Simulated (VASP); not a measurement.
Input of a VASP 6.6.1 run:

File INCAR:

```
PREC     = Accurate       # precision mode
ENCUT    = 400            # plane-wave cutoff, eV
EDIFF    = 1E-6           # SCF threshold, eV
ISMEAR   = 1              # smearing method
SIGMA    = 0.15           # smearing width, eV
LREAL    = False          # projectors in reciprocal space
LASPH    = True           # aspherical terms in the spheres
NELM     = 120            # most SCF steps
ALGO     = Normal         # electronic algorithm
ISIF     = 2              # what is computed and relaxed
LWAVE    = False          # write WAVECAR
LCHARG   = False          # write CHGCAR
LDIPOL   = True         
IDIPOL   = 3            
DIPOL    = 0.5 0.5 0.500
GGA      = PS             # functional
NBANDS   = 14             # bands
GGA_COMPAT= False        
NELMDL   = -8
```

Contents of KPOINTS:

```
Automatic mesh
0
Gamma
  2 3 1
```

The input POSCAR:

```
Na
1.0
    9.9325067258      0.0000000000      0.0000000000
    0.0000000000      7.0233428600      0.0000000000
    0.0000000000      0.0000000000     19.9662533629
Na
2
Direct
    0.0000000000      0.0000000000      0.3756338189
    0.5000000000      0.0000000000      0.6243661811
```

Potentials or basis: VASP PAW PBE potentials, release 64 (Na_pv).

Command:

```console
$ cat potpaw_PBE.64/Na_pv/POTCAR > POTCAR
$ mpirun -np 1 vasp_std > vasp.out
```

Problem. Predict the largest force.

Solution. 0.070 eV/Å.

Problem. What does it give for the band gap on the k mesh?

Solution. Zero (bands 7 and 8 overlap by 0.20 eV).

Forces on the atoms (eV/Å):
```
Na   0.000  0.000  0.070
Na   0.000  0.000 -0.070
```

Caveat: the PAW data sets were made with another functional, which shifts forces and pressure a little.

Cost: the PBEsol single point behind this (2 atoms in its input) took 4.2 min of wall time on one MPI rank of Intel Xeon (Emerald Rapids). The host was shared with other jobs.
